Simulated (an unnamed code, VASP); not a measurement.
**One calculation of Li4SiN2, two programs**

File INCAR:

```
SYSTEM = Li4SiN2
ALGO = Normal ; EDIFF = 1E-7
EDIFFG = -0.08 ; ENCUT = 600
GGA = PE ; IBRION = 2
ISIF = 3 ; ISMEAR = 0
LASPH = .True. ; LCHARG = .False.
LREAL = .False. ; LWAVE = .False.
NELM = 60 ; NSW = 36
PREC = Accurate ; SIGMA = 0.2
```

File KPOINTS:

```
k-points
0
Gamma
  6 6 4
  0 0 0
```

The input POSCAR:

```
Li4SiN2
1.0
    5.7614169700     -1.3186512300      0.0000000000
    5.7614169700      1.3186512300      0.0000000000
   -1.6997358000      0.0000000000      4.4755344900
Li Si N
4 1 2
Direct
    0.6238440300      0.6238440300      0.9652119900
    0.3761559700      0.3761559700      0.0347880100
    0.1520200100      0.1520200100      0.4900620000
    0.8479799900      0.8479799900      0.5099380000
    0.5000000000      0.5000000000      0.5000000000
    0.2451790000      0.2451790000      0.1933300000
    0.7548210000      0.7548210000      0.8066700000
```

Input for the unnamed code:

```yaml
crystal:
  lattice:
    - [5.76141697, -1.31865123, 0.0]
    - [5.76141697, 1.31865123, 0.0]
    - [-1.6997358, 0.0, 4.47553449]
  atoms:
    - { symbol: Li, position: [0.62384403, 0.62384403, 0.96521199] }
    - { symbol: Li, position: [0.37615597, 0.37615597, 0.03478801] }
    - { symbol: Li, position: [0.15202001, 0.15202001, 0.490062] }
    - { symbol: Li, position: [0.84797999, 0.84797999, 0.509938] }
    - { symbol: Si, position: [0.5, 0.5, 0.5] }
    - { symbol: "N", position: [0.245179, 0.245179, 0.19333] }
    - { symbol: "N", position: [0.754821, 0.754821, 0.80667] }
basis:
  ecutwfc: 420
kpoints:
  mp_grid: { grid: [6, 6, 4] }
hamiltonian:
  xc: pbe
scf:
  occupations: { method: gaussian, width: 0.2 }
  lower_state_search: "off"
output:
  forces: true
  stress: true
  eigenvalues: true
relax:
  adjacent_minimum: "off"
  f_tol: 0.08
  max_steps: 16
  cell: { stress_tol: 0.8 }
```

Change from the starting cell: species swapped into the LiCr2S4 type (C2/m, No. 12).

Alike in both runs: task relaxation of cell and atoms; functional PBE; k mesh 6 × 6 × 4; occupations gaussian, width 0.2 eV; no spin polarisation.

```csv
,VASP,unnamed code
version,VASP 6.6.1,unnamed code
potentials or method,"VASP PAW PBE potentials, release 64 (Li_sv, Si, N), cutoff 600 eV","scalar-relativistic, plane waves, PAW"
valence electrons in the cell,26,26
```

```tsv
	VASP	unnamed code	unnamed code less VASP
gap on the k mesh at the Fermi level, each at its own relaxed structure (eV)	none	none	-
relaxed volume (Å³/atom)	11.48	12.15	+0.666
relaxed length of the cell vector where the two differ most in proportion (Å)	5.493	5.597	+0.1041
```

A gap of «none» marks a metal or a gap that the smearing closes. One of these differences is far larger than is usual between the two programs; its cause wasn't traced.

The k mesh is coarse, so the values compare programs but aren't converged. Noted on VASP's run: the cutoff is under 1.25 times that of the potentials, so the pressure is a little rough; the volume moved by over 15 %.

Run times:

- unnamed code: 35 s of wall time on 1 thread of an Intel Xeon 6975P-C (Granite Rapids), started by `dft run input.yaml --threads 1 --pin off --max-ram 2560MiB --backend cpu --events-out ev --progress --plain --runs-dir out`.

Each time is that of a single run on a host shared with other jobs, which can slow it. The unnamed code's time covers its whole relaxation, of 15 steps. The unnamed code was a development build.
